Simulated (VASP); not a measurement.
Set up this calculation in VASP 6.6.1, as the native input.

```yaml
Task: single point
Functional: PBEsol
Potentials_or_basis: VASP PAW PBE potentials, release 64 (Mg, Se)
Cutoff: 600 eV
k_mesh: 8 × 8 × 8
Occupations: gaussian, width 0.02 eV
Spin: no spin polarisation
Dipole_correction: no
Further_INCAR_settings: ALGO = Normal; EDIFF = 1e-06; NBANDS = 11
```

The structure of MgSe lies in POSCAR:

```
MgSe
1.0
    0.0000000000      2.9684320688      2.9684320688
    2.9684320688      0.0000000000      2.9684320688
    2.9684320688      2.9684320688      0.0000000000
Mg Se
1 1
Direct
    0.0000000000      0.0000000000      0.0000000000
    0.2500000000      0.2500000000      0.2500000000
```

The input as run:

INCAR

```
PREC = Accurate ; ENCUT = 600
EDIFF = 1E-6 ; ISMEAR = 0
SIGMA = 0.02 ; LREAL = F
LASPH = T ; NELM = 120
ALGO = Normal ; ISIF = 2
LWAVE = F ; LCHARG = F
GGA = PS ; NBANDS = 11
GGA_COMPAT = F
```

KPOINTS

```
regular mesh
0
Gamma
  8 8 8
```

Potentials or basis: VASP PAW PBE potentials, release 64 (Mg, Se).

Launch:

```sh
$ cat potpaw_PBE.64/Mg/POTCAR potpaw_PBE.64/Se/POTCAR > POTCAR
$ mpirun -np 1 vasp_std > vasp.out
```

It gave:

```yaml
Pressure: 0.0 GPa
Band_gap_on_the_k_mesh: 2.52 eV
```

Caveat: the PAW data sets were made with another functional, which shifts forces and pressure a little.

Wall time 36 s on 1 thread of Intel Xeon 8259CL (shared host), peak memory 0.21 GiB.
